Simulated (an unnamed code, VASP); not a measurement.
**B: VASP beside the unnamed code**

The input INCAR:

```
SYSTEM = B
ALGO = Normal ; EDIFF = 1E-6
ENCUT = 500 ; GGA = PS
GGA_COMPAT = .FALSE. ; ISIF = 2
ISMEAR = 0 ; LASPH = .TRUE.
LCHARG = .TRUE. ; LELF = .TRUE.
LREAL = .FALSE. ; LVHAR = .TRUE.
LWAVE = .FALSE. ; NBANDS = 62
NELM = 120 ; PREC = Accurate
SIGMA = 0.1
```

File KPOINTS:

```
k-points
0
G
  4 4 4
  0 0 0
```

File POSCAR:

```
B
1.0
    5.0316443900      0.0000000000      0.0000000000
    0.0000000000      5.5996521400      0.0000000000
    0.0000000000      0.0000000000      6.9388463900
B
28
Direct
    0.6531271600      0.9070999000      0.2918777100
    0.3468728400      0.0929001000      0.2918777100
    0.1531271600      0.5929001000      0.2081222900
    0.8468728400      0.4070999000      0.2081222900
    0.3468728400      0.0929001000      0.7081222900
    0.6531271600      0.9070999000      0.7081222900
    0.8468728400      0.4070999000      0.7918777100
    0.1531271600      0.5929001000      0.7918777100
    0.1479907600      0.7709632500      0.0000000000
    0.8520092400      0.2290367500      0.0000000000
    0.6479907600      0.7290367500      0.5000000000
    0.3520092400      0.2709632500      0.5000000000
    0.8358032500      0.9922856100      0.5000000000
    0.1641967500      0.0077143900      0.5000000000
    0.3358032500      0.5077143900      0.0000000000
    0.6641967500      0.4922856100      0.0000000000
    0.3393255500      0.7807524000      0.3746740300
    0.6606744500      0.2192476000      0.3746740300
    0.8393255500      0.7192476000      0.1253259700
    0.1606744500      0.2807524000      0.1253259700
    0.6606744500      0.2192476000      0.6253259700
    0.3393255500      0.7807524000      0.6253259700
    0.1606744500      0.2807524000      0.8746740300
    0.8393255500      0.7192476000      0.8746740300
    0.1699323800      0.5195258900      0.5000000000
    0.8300676200      0.4804741100      0.5000000000
    0.6699323800      0.9804741100      0.0000000000
    0.3300676200      0.0195258900      0.0000000000
```

Input for the unnamed code:

```yaml
crystal:
  lattice:
    - [5.03164439, 0.0, 0.0]
    - [0.0, 5.59965214, 0.0]
    - [0.0, 0.0, 6.93884639]
  atoms:
    - { symbol: B, position: [0.65312716, 0.9070999, 0.29187771] }
    - { symbol: B, position: [0.34687284, 0.0929001, 0.29187771] }
    - { symbol: B, position: [0.15312716, 0.5929001, 0.20812229] }
    - { symbol: B, position: [0.84687284, 0.4070999, 0.20812229] }
    - { symbol: B, position: [0.34687284, 0.0929001, 0.70812229] }
    - { symbol: B, position: [0.65312716, 0.9070999, 0.70812229] }
    - { symbol: B, position: [0.84687284, 0.4070999, 0.79187771] }
    - { symbol: B, position: [0.15312716, 0.5929001, 0.79187771] }
    - { symbol: B, position: [0.14799076, 0.77096325, 0.0] }
    - { symbol: B, position: [0.85200924, 0.22903675, 0.0] }
    - { symbol: B, position: [0.64799076, 0.72903675, 0.5] }
    - { symbol: B, position: [0.35200924, 0.27096325, 0.5] }
    - { symbol: B, position: [0.83580325, 0.99228561, 0.5] }
    - { symbol: B, position: [0.16419675, 0.00771439, 0.5] }
    - { symbol: B, position: [0.33580325, 0.50771439, 0.0] }
    - { symbol: B, position: [0.66419675, 0.49228561, 0.0] }
    - { symbol: B, position: [0.33932555, 0.7807524, 0.37467403] }
    - { symbol: B, position: [0.66067445, 0.2192476, 0.37467403] }
    - { symbol: B, position: [0.83932555, 0.7192476, 0.12532597] }
    - { symbol: B, position: [0.16067445, 0.2807524, 0.12532597] }
    - { symbol: B, position: [0.66067445, 0.2192476, 0.62532597] }
    - { symbol: B, position: [0.33932555, 0.7807524, 0.62532597] }
    - { symbol: B, position: [0.16067445, 0.2807524, 0.87467403] }
    - { symbol: B, position: [0.83932555, 0.7192476, 0.87467403] }
    - { symbol: B, position: [0.16993238, 0.51952589, 0.5] }
    - { symbol: B, position: [0.83006762, 0.48047411, 0.5] }
    - { symbol: B, position: [0.66993238, 0.98047411, 0.0] }
    - { symbol: B, position: [0.33006762, 0.01952589, 0.0] }
basis:
  ecutwfc: 420
kpoints:
  mp_grid: { grid: [4, 4, 4] }
hamiltonian:
  xc: pbesol
scf:
  occupations: { method: gaussian, width: 0.1 }
output:
  forces: true
  stress: true
  eigenvalues: true
```

Alike in both runs: task single point; functional PBEsol; k mesh 4 × 4 × 4; occupations gaussian, width 0.1 eV; no spin polarisation.

|  | VASP | unnamed code |
| --- | --- | --- |
| version | VASP 6.6.1 | unnamed code |
| potentials or method | VASP PAW PBE potentials, release 64 (B) | scalar-relativistic, plane waves, PAW |
| plane-wave cutoff (eV) | 500 | 420 |
| valence electrons in the cell | 84 | 84 |

The unnamed code gave:

- gap on the k mesh at the Fermi level (eV): 1.59
- least direct gap on the mesh (eV): 1.79
- pressure (GPa): -2.2
- traceless stress, the component that is largest in VASP (GPa): -1.11
- rms of the force components (eV/Å): 0.070

What did VASP give for the same quantities?

gap on the k mesh at the Fermi level (eV): 1.59; least direct gap on the mesh (eV): 1.79; pressure (GPa): -1.8; traceless stress, the component that is largest in VASP (GPa): -1.10; rms of the force components (eV/Å): 0.076.

VASP's potentials were made for PBE, not for PBEsol. Atom by atom the forces differ by 0.012 eV/Å (rms over components).

How long it took:

- unnamed code: 6.8 s of wall time on 8 threads of an Intel Xeon at 2.5 GHz (Skylake/Cascade Lake), started by `dft run input.yaml --threads 8 --pin off --max-ram 22528MiB --backend cpu --events-out ev --progress --plain --runs-dir out`.

Each time is that of a single run on a shared host, so it is rough. A run may also have computed things that aren't shown. The unnamed code was a development build. These times show the scale of the cost.
